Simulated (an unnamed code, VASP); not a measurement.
Two plane-wave programs on Sb2C3

```
Sb C
1.0
     3.41430    0.00000    0.00000
    -1.70715    2.95687    0.00000
     0.00000    0.00000    7.06808
Sb C
2 3
Direct
  0.33333 0.66667 0.21902
  0.66667 0.33333 0.78098
  0.00000 0.00000 0.00000
  0.33333 0.66667 0.65140
  0.66667 0.33333 0.34860
```

Alike in both runs: functional PBE; k mesh 12 × 12 × 6; occupations gaussian, width 0.1 eV; no spin polarisation.

The unnamed code relaxed the structure, and its values are those at the end. VASP's run is a single point on that final structure, the one shown.

|  | VASP | unnamed code |
| --- | --- | --- |
| version | VASP 6.6.1 | unnamed code |
| potentials or method | VASP PAW PBE potentials, release 64 (Sb, C) | scalar-relativistic, plane waves, PAW |
| plane-wave cutoff (eV) | 520 | 420 |
| valence electrons in the cell | 22 | 42 |

The unnamed code gave:

- gap on the k mesh at the Fermi level (eV): none
- pressure (GPa): 0.0
- rms of the force components (eV/Å): 0.001

**Question.** Which values does VASP return?

**Answer.** gap on the k mesh at the Fermi level (eV): none; pressure (GPa): 0.2; rms of the force components (eV/Å): 0.037.

A gap of «none» marks a metal or a gap that the smearing closes. VASP's potentials hold 22 valence electrons a cell and the unnamed code's 42, so a difference there can come from the potentials and not from the codes.

Spin-orbit coupling is off throughout.

Time and hardware:

|  | unnamed code | VASP |
| --- | --- | --- |
| wall time | 104 s | not given |
| run on | 1 thread | 1 core |
| processor | Intel Xeon at 2.5 GHz (Skylake/Cascade Lake) | Intel Xeon 8259CL |
| launch command | `dft run input.yaml --threads 1 --pin off --max-ram 2560MiB --backend cpu --events-out ev --progress --plain --runs-dir out` | `mpirun -np 1 vasp_std > vasp.out` |

Each run was timed once on a host shared with other jobs, which can slow it. The unnamed code's time covers its whole relaxation, of 6 steps. The unnamed code was a development build. These times show the scale of the cost.
